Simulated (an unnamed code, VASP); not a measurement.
Two plane-wave programs on Ni

Contents of INCAR:

```
SYSTEM = Ni
PREC = Accurate ; ENCUT = 520
EDIFF = 1E-6 ; ISMEAR = -1
SIGMA = 0.05 ; LREAL = .False.
LASPH = .True. ; NELM = 150
ALGO = Normal ; ISIF = 2
LWAVE = .False. ; LCHARG = .False.
ISPIN = 2 ; MAGMOM = 0.607
LORBIT = 11 ; LMAXMIX = 4
NBANDS = 15
```

The input KPOINTS:

```
Automatic mesh
0
Gamma
  26 26 26
  0 0 0
```

File POSCAR:

```
Ni
1.0
    0.0000000000      1.6893203415      1.6893203415
    1.6893203415      0.0000000000      1.6893203415
    1.6893203415      1.6893203415      0.0000000000
Ni
1
Direct
    0.0000000000      0.0000000000      0.0000000000
```

Input for the unnamed code:

```yaml
crystal:
  lattice:
    - [0.0, 1.6893203415, 1.6893203415]
    - [1.6893203415, 0.0, 1.6893203415]
    - [1.6893203415, 1.6893203415, 0.0]
  atoms:
    - { symbol: Ni, position: [0.0, 0.0, 0.0], spin: 0.607 }
hamiltonian:
  xc: lda
  pseudopotentials:
    kind: paw
    paw:
      Ni: "pseudopotentials/Ni.paw"
basis:
  ecutwfc: 420
  fft_grid_basis: typed
kpoints:
  mp_grid: { grid: [26, 26, 26], shift: [0, 0, 0] }
magnetization:
  spin_polarized: true
scf:
  occupations: { method: fermi_dirac, width: 0.05 }
output:
  stress: true
```

Alike in both runs: task single point; functional LDA; k mesh 26 × 26 × 26; occupations fermi-dirac, width 0.05 eV; collinear spin.

```csv
,VASP,unnamed code
version,VASP 6.6.1,unnamed code
potentials or method,"VASP PAW LDA potentials, release 64 (Ni)","plane waves (420 eV) with PAW, scalar-relativistic"
plane-wave cutoff (eV),520,420
valence electrons in the cell,10,18
```

The unnamed code gave:

| Property | Result |
| --- | --- |
| pressure (GPa) | 11.1 |
| net moment per atom (μB) | 0.57 |
| size of the moment on the site where the two differ most (μB) | 0.60 |

Task: Which values does VASP return?

Result: Pressure (GPa): 10.8; net moment per atom (μB): 0.56; size of the moment on the site where the two differ most (μB): 0.56.

The unnamed code warns that its potentials were made for another functional, while VASP's fit it. LDA's correlation is that of Perdew and Zunger in VASP and of Perdew and Wang (1992) in the unnamed code. Site moments also hang on the region over which each program counts them. VASP's potentials hold 10 valence electrons a cell and the unnamed code's 18, so a difference there can come from the potentials and not from the codes.
